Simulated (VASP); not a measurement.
# CdI (P4/mmm) in VASP: a series of runs

Runs on CdI. Level: PBE. Tasks: single point, relaxation of cell and atoms.

All numbers are computed with VASP 6.6.1; they aren't measurements. Logs are shortened: lines on timing, memory, paths and dates and some standing lists are left out, and cuts for length are marked.

### 1 The cell of the first run

It takes space group P4/mmm (No. 123, tetragonal). Conventional cell: a = 3.165 Å, b = 3.165 Å, c = 7.464 Å, α = 90.00°, β = 90.00°, γ = 90.00°. Within 4.5 Å of Cd (site symmetry 4/mmm) lie 8 Cd at 3.17 to 4.48 Å and 8 I at 4.35 Å. I (site symmetry 4/mmm) has 8 I at 3.17 to 4.48 Å and 8 Cd at 4.35 Å within 4.5 Å.

The cell was generated, and may not be a known phase.

### 2 Single point, PBE

File INCAR:

```
SYSTEM = CdI
PREC = Accurate ; ENCUT = 500
EDIFF = 1E-6 ; ISMEAR = 0
SIGMA = 0.1 ; LREAL = .False.
LASPH = .True. ; NELM = 120
ALGO = Normal ; ISIF = 2
LWAVE = .False. ; LCHARG = .False.
GGA = PE ; NBANDS = 16
GGA_COMPAT = .False.
```

File KPOINTS:

```
Automatic mesh
0
Gamma
  6 6 4
  0 0 0
```

File POSCAR:

```
CdI
1.0
    3.1654658300      0.0000000000      0.0000000000
    0.0000000000      3.1654658300      0.0000000000
    0.0000000000      0.0000000000      7.4638896000
Cd I
1 1
Direct
    0.5000000000      0.5000000000      0.0000000000
    0.0000000000      0.0000000000      0.5000000000
```

Potentials or basis: VASP PAW PBE potentials, release 64 (Cd, I).

Launch:

```console
> cat potpaw_PBE.64/Cd/POTCAR potpaw_PBE.64/I/POTCAR > POTCAR
> mpirun -np 1 vasp_std > vasp.out
```

OUTCAR:

```text
SYSTEM = CdI
   PREC = Accurate
   ENCUT = 500
   EDIFF = 1E-6
   ISMEAR = 0
   LREAL = .False.
   LASPH = .True.
   NELM = 120
   ISIF = 2
   GGA = PE

 ion  position               nearest neighbor table
   1  0.500  0.500  0.000-
   2  0.000  0.000  0.500-

  LATTYP: Found a simple tetragonal cell.
 ALAT       =     3.1654658300
 C/A-ratio  =     2.3579119159

  Lattice vectors:

 A1 = (   3.1654658300,   0.0000000000,   0.0000000000)
 A2 = (   0.0000000000,   3.1654658300,   0.0000000000)
 A3 = (   0.0000000000,   0.0000000000,   7.4638896000)

Analysis of symmetry for initial positions (statically):
=====================================================================
 Subroutine PRICEL returns:
 Original cell was already a primitive cell.

 Routine SETGRP: Setting up the symmetry group for a
 simple tetragonal supercell.

 Subroutine GETGRP returns: Found 16 space group operations
 (whereof 16 operations were pure point group operations)
 out of a pool of 16 trial point group operations.

The static configuration has the point symmetry D_4h.

Analysis of symmetry for dynamics (positions and initial velocities):
=====================================================================
 Subroutine PRICEL returns:
 Original cell was already a primitive cell.

 Routine SETGRP: Setting up the symmetry group for a
 simple tetragonal supercell.

 Subroutine GETGRP returns: Found 16 space group operations
 (whereof 16 operations were pure point group operations)
 out of a pool of 16 trial point group operations.

The dynamic configuration has the point symmetry D_4h.

 Subroutine INISYM returns: Found 16 space group operations
 (whereof 16 operations are pure point group operations),
 and found     1 'primitive' translations

----------------------------------------------------------------------------------------

                                     Primitive cell

  volume of cell :      74.7895

  direct lattice vectors                    reciprocal lattice vectors
     3.165465830  0.000000000  0.000000000     0.315909270  0.000000000  0.000000000
     0.000000000  3.165465830  0.000000000     0.000000000  0.315909270  0.000000000
     0.000000000  0.000000000  7.463889600     0.000000000  0.000000000  0.133978402

  length of vectors
     3.165465830  3.165465830  7.463889600     0.315909270  0.315909270  0.133978402

  position of ions in fractional coordinates (direct lattice)
     0.500000000  0.500000000  0.000000000
     0.000000000  0.000000000  0.500000000

  ion indices of the primitive-cell ions
   primitive index   ion index
                 1           1
                 2           2

----------------------------------------------------------------------------------------

 KPOINTS: Automatic mesh

Automatic generation of k-mesh.
 Grid dimensions read from file:
 generate k-points for:    6    6    4

 Generating k-lattice:

  Cartesian coordinates                     Fractional coordinates (reciprocal lattice)
     0.052651545  0.000000000  0.000000000     0.166666667  0.000000000  0.000000000
     0.000000000  0.052651545  0.000000000     0.000000000  0.166666667  0.000000000
     0.000000000  0.000000000  0.033494600     0.000000000  0.000000000  0.250000000

  Length of vectors
     0.052651545  0.052651545  0.033494600

  Shift w.r.t. Gamma in fractional coordinates (k-lattice)
     0.000000000  0.000000000  0.000000000

 Subroutine IBZKPT returns following result:
 ===========================================

 Found     30 irreducible k-points:

 Following reciprocal coordinates:
            Coordinates               Weight
  0.000000  0.000000  0.000000      1.000000
  0.166667  0.000000  0.000000      4.000000
  0.333333  0.000000  0.000000      4.000000
  0.500000  0.000000  0.000000      2.000000
  0.166667  0.166667  0.000000      4.000000
  0.333333  0.166667  0.000000      8.000000
[... 16 lines left out ...]
  0.333333  0.000000  0.500000      4.000000
  0.500000  0.000000  0.500000      2.000000
 [... further k-points ...]
   k-points           NKPTS =     30   k-points in BZ     NKDIM =     30   number of bands    NBANDS=     16
   number of dos      NEDOS =    301   number of ions     NIONS =      2
   total plane-waves  NPLWV =  31104
   dimension x,y,z NGX =    24 NGY =   24 NGZ =   54
   dimension x,y,z NGXF=    48 NGYF=   48 NGZF=  108
   ions per type =               1   1
   NGX,Y,Z   is equivalent  to a cutoff of  12.60, 12.60, 12.03 a.u.
   NGXF,Y,Z  is equivalent  to a cutoff of  25.21, 25.21, 24.06 a.u.
 SYSTEM =  CdI
   PREC   = accura    normal or accurate (medium, high low for compatibility)
   ISTART =      0    job   : 0-new  1-cont  2-samecut
   ICHARG =      2    charge: 1-file 2-atom 10-const
   ISPIN  =      1    spin polarized calculation?
   LNONCOLLINEAR =      F non collinear calculations
   LSORBIT =      F    spin-orbit coupling
   LASPH  =      T    aspherical Exc in radial PAW
   ENCUT  =  500.0 eV  36.75 Ry    6.06 a.u.   5.77  5.77 13.61*2*pi/ulx,y,z
   NELM   =    120;   NELMIN=  2; NELMDL= -5     # of ELM steps
   EDIFF  = 0.1E-05   stopping-criterion for ELM
   LREAL  =      F    real-space projection
   EDIFFG = 0.1E-04   stopping-criterion for IOM
   NSW    =      0    number of steps for IOM
   IBRION =     -1    ionic relax: 0-MD 1-quasi-New 2-CG
   NFREE  =      0    steps in history (QN), initial steepest desc. (CG)
   ISIF   =      2    stress and relaxation
   ISYM   =      2    0-nonsym 1-usesym 2-fastsym
   POTIM  = 0.5000    time-step for ionic-motion
   TEBEG  =    0.0;   TEEND  =   0.0 temperature during run
   PSTRESS=    0.0 pullay stress
   NELECT =      19.0000    total number of electrons
   NUPDOWN=      -1.0000    fix difference up-down
   EMIN   =  10.00;   EMAX   =-10.00  energy-range for DOS
   EFERMI =   0.00;   METHOD = LEGACY
   ISMEAR =     0;   SIGMA  =   0.10  broadening in eV -4-tet -1-fermi 0-gaus
   EFERMI_NEDOS =   21; number of points for ismear=-14 and -15
   IALGO  =     38    algorithm
   IMIX   =      4    mixing-type and parameters
     AMIX     =   0.40;   BMIX     =  1.00
     AMIX_MAG =   1.60;   BMIX_MAG =  1.00
  volume/ion in A,a.u.               =      37.39       252.35
  Fermi-wavevector in a.u.,A,eV,Ry     =   1.036842  1.959347 14.626823  1.075041
  Thomas-Fermi vector in A             =   2.171252
   LORBIT       =      0    0 simple, 1 ext, 2 COOP (PROOUT), +10 PAW based schemes
   GGA     = PE    functional components
   LHFCALC =     F    Hartree Fock is set to
   AEXX    =    0.0000 exact exchange contribution
   IVDW    =     0    specifies the selected vdW correction
   LEPSILON=     F    determine dielectric tensor
   LRPA    =     F    only Hartree local field effects (RPA)
 non-spin polarized calculation
 Gauss-broadening in eV      SIGMA  =   0.10
  energy-cutoff  :      500.00
  volume of cell :       74.79
 maximum number of plane-waves:      1928
 NGX is ok and might be reduce to    24

 number of electron      19.0000008 magnetization

 Free energy of the ion-electron system (eV)
  ---------------------------------------------------
  ext. energy  EPLUGINS =         0.00000000
  ---------------------------------------------------
  free energy    TOTEN  =        -1.89541072 eV

  energy without entropy =       -1.88784335  energy(sigma->0) =       -1.89162703

 E-fermi :   2.2431     XC(G=0):  -8.4202

 val. band max:        2.2378389304   @ k =   0.5000   0.0000   0.2500
 cond. band min:       2.2506560146   @ k =   0.5000   0.1667   0.2500
 fundamental gap:      0.0128170842
 Fermi energy:         2.2431110520

 k-point     1 :       0.0000    0.0000    0.0000
  band No.  band energies     occupation
      1     -11.7566      2.00000
      2      -6.7237      2.00000
      3      -6.4509      2.00000
      4      -5.9714      2.00000
      5      -5.9714      2.00000
      6      -5.8320      2.00000
[... 8 lines left out ...]
     15      12.4109      0.00000
     16      12.4109      0.00000

 k-point     2 :       0.1667    0.0000    0.0000
  band No.  band energies     occupation
      1     -11.4641      2.00000
      2      -6.6343      2.00000
      3      -6.3388      2.00000
      4      -6.0673      2.00000
      5      -5.9637      2.00000
      6      -5.8980      2.00000
[... 8 lines left out ...]
     15      11.2288      0.00000
     16      12.6261      0.00000

 k-point     3 :       0.3333    0.0000    0.0000
  band No.  band energies     occupation
      1     -10.7408      2.00000
      2      -6.5473      2.00000
      3      -6.2475      2.00000
      4      -6.0421      2.00000
      5      -6.0269      2.00000
      6      -5.9484      2.00000
[... 8 lines left out ...]
     15      10.8794      0.00000
     16      12.9726      0.00000

 k-point     4 :       0.5000    0.0000    0.0000
  band No.  band energies     occupation
      1     -10.2614      2.00000
      2      -6.5195      2.00000
      3      -6.3326      2.00000
      4      -6.0898      2.00000
      5      -5.9407      2.00000
      6      -5.8929      2.00000
[... 8 lines left out ...]
     15      10.9597      0.00000
     16      11.8767      0.00000
[... 324 lines left out ...]
 k-point    22 :       0.1667    0.0000    0.5000
  band No.  band energies     occupation
      1     -11.4621      2.00000
      2      -6.6343      2.00000
      3      -6.3406      2.00000
      4      -6.0647      2.00000
      5      -5.9638      2.00000
      6      -5.8980      2.00000
[... 8 lines left out ...]
     15      12.1492      0.00000
     16      12.7179      0.00000

 k-point    23 :       0.3333    0.0000    0.5000
  band No.  band energies     occupation
      1     -10.7401      2.00000
      2      -6.5473      2.00000
      3      -6.2410      2.00000
      4      -6.0425      2.00000
      5      -6.0269      2.00000
      6      -5.9484      2.00000
[... 8 lines left out ...]
     15      10.9829      0.00000
     16      14.0372      0.00000

 k-point    24 :       0.5000    0.0000    0.5000
  band No.  band energies     occupation
      1     -10.2621      2.00000
      2      -6.5194      2.00000
      3      -6.3242      2.00000
      4      -6.0898      2.00000
      5      -5.9407      2.00000
      6      -5.8885      2.00000
[... 8 lines left out ...]
     15      11.8093      0.00000
     16      14.0397      0.00000

 [... further k-points ...]

------------------------ aborting loop because EDIFF is reached ----------------------------------------

  FORCE on cell =-STRESS in cart. coord.  units (eV):
  Direction    XX          YY          ZZ          XY          YZ          ZX
  --------------------------------------------------------------------------------------
  -------------------------------------------------------------------------------------
  Total        1.3161737      1.3161737     -0.6151390      0.0000000      0.0000000     -0.0000000
  in kB       28.1957289     28.1957289    -13.1778144      0.0000000      0.0000000     -0.0000000
  external PRESSURE =      14.4045478 kB  Pullay stress =       0.0000000 kB

 VOLUME and BASIS-vectors are now :
 -----------------------------------------------------------------------------
  energy-cutoff  :      500.00
  volume of cell :       74.79
      direct lattice vectors                 reciprocal lattice vectors
     3.165465830  0.000000000  0.000000000     0.315909270  0.000000000  0.000000000
     0.000000000  3.165465830  0.000000000     0.000000000  0.315909270  0.000000000
     0.000000000  0.000000000  7.463889600     0.000000000  0.000000000  0.133978402

 POSITION                                       TOTAL-FORCE (eV/Angst)
 -----------------------------------------------------------------------------------
      1.58273      1.58273      0.00000         0.000000      0.000000      0.000000
      0.00000      0.00000      3.73194         0.000000      0.000000      0.000000
 -----------------------------------------------------------------------------------
    total drift:                                0.000000     -0.000000     -0.000000

  FREE ENERGIE OF THE ION-ELECTRON SYSTEM (eV)
  ---------------------------------------------------
  free  energy   TOTEN  =        -1.8954107240 eV

  energy  without entropy=       -1.8878433453  energy(sigma->0) =       -1.89162703
```

Wall time 20 s (1 thread of Intel Xeon 8481C, shared host); peak memory 0.19 GiB.

What came out:

- Free energy: -1.8954 eV
- Pressure: 1.4 GPa
- Band gap on the k mesh: zero (an odd number of electrons rules out a gap without spin polarisation)

Stress tensor (GPa, compression positive):
```
 2.82  0.00  0.00
 0.00  2.82  0.00
 0.00  0.00 -1.32
```

Caveat: spin-orbit coupling is left out, which moves the levels of the heavy elements; an odd number of electrons without spin polarisation forces a metal; a magnetic or distorted state may lie lower.

### 3 Single point, PBE

This run uses another cell than the first one, of 36.38 Å³/atom.

File INCAR:

```
SYSTEM = CdI
PREC = Accurate ; ENCUT = 520
EDIFF = 1E-6 ; ISMEAR = 0
SIGMA = 0.1 ; LREAL = .FALSE.
LASPH = .TRUE. ; NELM = 100
ALGO = Normal ; ISIF = 2
LWAVE = .FALSE. ; LCHARG = .FALSE.
GGA = PE ; NBANDS = 16
```

File KPOINTS:

```
Automatic mesh
0
G
  6 6 4
  0 0 0
```

File POSCAR:

```
CdI
1.0
    3.3119278825      0.0000000000      0.0000000000
    0.0000000000      3.3119278825      0.0000000000
    0.0000000000      0.0000000000      6.6329030473
Cd I
1 1
Direct
    0.5000000000      0.5000000000      0.0000000000
    0.0000000000      0.0000000000      0.5000000000
```

Potentials or basis: VASP PAW PBE potentials, release 64 (Cd, I).

Launch:

```console
> cat potpaw_PBE.64/Cd/POTCAR potpaw_PBE.64/I/POTCAR > POTCAR
> mpirun -np 1 vasp_std > vasp.out
```

It took 35 s on 1 thread of AMD EPYC 7R13 (Zen 3), shared host; peak memory 0.17 GiB.

It converged, with:

| Property | Result |
| --- | --- |
| Free energy | -2.0007 eV |
| Pressure | -0.1 GPa |
| Band gap on the k mesh | zero (an odd number of electrons rules out a gap without spin polarisation) |

Levels at points of the mesh, in eV from the Fermi level:
```
           k point  band 6  band 7  band 8  band 9  band 10  band 11  band 12  band 13
(0.00, 0.00, 0.00)   -7.58   -3.94   -3.44    0.78     0.78     4.32     7.16     7.25
(0.50, 0.00, 0.00)   -7.61   -4.66   -1.84   -0.63     0.46     1.65     2.82     9.12
(0.50, 0.50, 0.00)   -7.38   -3.49   -3.49   -0.79     1.90     3.03     3.03     5.09
(0.00, 0.00, 0.50)   -7.58   -4.96   -1.35    0.79     0.79     1.80     7.26     7.35
(0.50, 0.00, 0.50)   -7.60   -4.63   -2.31   -1.12     1.55     1.65     4.83     6.72
(0.50, 0.50, 0.50)   -7.38   -3.44   -3.44   -0.81     2.23     2.59     2.59     3.56
```

Caveat: spin-orbit coupling is left out, which moves the levels of the heavy elements; an odd number of electrons without spin polarisation forces a metal; a magnetic or distorted state may lie lower.

### 4 Relaxation of cell and atoms, PBE

File INCAR:

```
SYSTEM = CdI
PREC     = Accurate       ! precision mode
ENCUT    = 600            ! plane-wave cutoff, eV
EDIFF    = 1E-6           ! SCF threshold, eV
ISMEAR   = 0              ! smearing method
SIGMA    = 0.1            ! smearing width, eV
LREAL    = .FALSE.        ! projectors in reciprocal space
LASPH    = .TRUE.         ! aspherical terms in the spheres
NELM     = 100            ! most SCF steps
ALGO     = Normal         ! electronic algorithm
ISIF     = 3              ! what is computed and relaxed
LWAVE    = .FALSE.        ! write WAVECAR
LCHARG   = .FALSE.        ! write CHGCAR
GGA      = PE             ! functional
IBRION   = 2              ! ionic algorithm
NSW      = 90             ! ionic steps
EDIFFG   = -0.04          ! ionic threshold
```

KPOINTS is that of step 3.

File POSCAR:

```
CdI
1.0
    3.1654658300      0.0000000000      0.0000000000
    0.0000000000      3.1654658300      0.0000000000
    0.0000000000      0.0000000000      7.4638896000
Cd I
1 1
Direct
    0.5000000000      0.5000000000      0.0000000000
    0.0000000000      0.0000000000      0.5000000000
```

Launch:

```console
> cat potpaw_PBE.64/Cd/POTCAR potpaw_PBE.64/I/POTCAR > POTCAR
> mpirun -np 1 vasp_std > vasp.out
```

Wall time 3.8 min (1 thread of AMD EPYC 7R13 (Zen 3), shared host); peak memory 0.21 GiB.

Results (log left out):

```
Free energy                           : -2.0007 eV
Relaxed volume                        : 36.00 Å³/atom
Relaxed cell                          : a = 3.309 Å, b = 3.309 Å, c = 6.578 Å, α = 90.00°, β = 90.00°, γ = 90.00°
Space group after relaxing (to 0.1 Å) : P4/mmm (No. 123)
Energy gained by relaxing             : 52.8 meV/atom
Ionic steps                           : 11
Pressure after relaxing               : 0.0 GPa
Band gap on the k mesh                : zero (an odd number of electrons rules out a gap without spin polarisation)
```

The path:
| step | energy change (eV) | largest force (eV/Å) | pressure (GPa) | volume (Å³) |
| --- | --- | --- | --- | --- |
| 1 | 0.0000 | 0.0000 | 1.41 | 74.79 |
| 2 | -0.0592 | 0.0000 | -0.15 | 78.35 |
| 3 | -0.0668 | 0.0000 | -0.67 | 80.04 |
| 4 | -0.0669 | 0.0000 | -0.74 | 80.29 |
| 5 | -0.0824 | 0.0000 | -0.71 | 78.60 |
| 6 | -0.0996 | 0.0000 | -0.56 | 75.66 |
| 7 | -0.0932 | 0.0000 | 0.17 | 69.73 |
| 8 | -0.1036 | 0.0000 | -0.41 | 73.84 |
| 9 | -0.1041 | 0.0000 | -0.34 | 73.07 |
| 10 | -0.1054 | 0.0000 | 0.15 | 71.62 |
| 11 | -0.1057 | 0.0000 | 0.02 | 72.01 |

Final structure:
```xyz
2
Lattice="3.3087 0.0000 0.0000 0.0000 3.3087 0.0000 0.0000 0.0000 6.5777" Properties=species:S:1:pos:R:3 pbc="T T T"
Cd    1.6544    1.6544    0.0000
I     0.0000    0.0000    3.2889
```

Levels at points of the mesh, in eV from the Fermi level:
```csv
k point,band 5,band 6,band 7,band 8,band 9,band 10,band 11,band 12,band 13
"(0.00, 0.00, 0.00)",-7.66,-7.57,-3.94,-3.48,0.77,0.77,4.42,7.16,7.23
"(0.50, 0.00, 0.00)",-7.64,-7.61,-4.70,-1.86,-0.61,0.46,1.65,2.79,9.13
"(0.50, 0.50, 0.00)",-7.64,-7.38,-3.52,-3.52,-0.81,1.88,3.03,3.03,5.12
"(0.00, 0.00, 0.50)",-7.67,-7.57,-5.01,-1.30,0.79,0.79,1.83,7.24,7.33
"(0.50, 0.00, 0.50)",-7.64,-7.60,-4.66,-2.35,-1.13,1.60,1.65,4.87,6.78
"(0.50, 0.50, 0.50)",-7.64,-7.38,-3.47,-3.47,-0.83,2.24,2.57,2.57,3.52
```

Caveat: spin-orbit coupling is left out, which moves the levels of the heavy elements; an odd number of electrons without spin polarisation forces a metal; a magnetic or distorted state may lie lower.

[end of part 1 of 2]

The gap in the log of VASP goes by the Fermi energy; the results here count the filled bands.